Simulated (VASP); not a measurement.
Here is a VASP 6.6.1 calculation.

INCAR

```
PREC = Accurate
ENCUT = 520
EDIFF = 1E-6
ISMEAR = -1
SIGMA = 0.02
LREAL = False
LASPH = True
NELM = 100
ALGO = Normal
ISIF = 2
LWAVE = False
LCHARG = False
GGA = PE
NBANDS = 48
```

The input KPOINTS:

```
regular mesh
0
Gamma
  6 6 6
```

File POSCAR:

```
TiSi3O8
1.0
    3.0576623209     -3.0057092196      0.0000000000
    3.0576623209      3.0057092196      0.0000000000
    0.0000000000      0.0000000000      5.5039124300
Ti Si O
1 3 8
Direct
    0.5000000000      0.5000000000      0.0000000000
    0.0000000000      0.0000000000      0.7440767508
    0.5000000000      0.5000000000      0.5000000000
    0.0000000000      0.0000000000      0.2559232492
    0.1815454003      0.1815454003      0.0000000000
    0.8184545997      0.8184545997      0.0000000000
    0.7009396438      0.2990603562      0.7320322572
    0.2990603562      0.7009396438      0.7320322572
    0.1945066089      0.1945066089      0.5000000000
    0.8054933911      0.8054933911      0.5000000000
    0.7009396438      0.2990603562      0.2679677428
    0.2990603562      0.7009396438      0.2679677428
```

Potentials or basis: VASP PAW PBE potentials, release 64 (Ti_sv, Si, O).

Command:

```sh
$ cat potpaw_PBE.64/Ti_sv/POTCAR potpaw_PBE.64/Si/POTCAR potpaw_PBE.64/O/POTCAR > POTCAR
$ mpirun -np 1 vasp_std > vasp.out
```

(1) Estimate the largest force.

(2) What does it give for the pressure?

(3) Estimate the band gap on the k mesh.

## Answers

(1) 0.136 eV/Å.

(2) 8.6 GPa.

(3) 1.76 eV.

Caveat: the cell stands under pressure.

Time and hardware: the PBE single point behind this (12 atoms in its input) took 4.1 min of wall time on one MPI rank of Intel Xeon 8259CL. The host was shared with other jobs, which can slow a run.
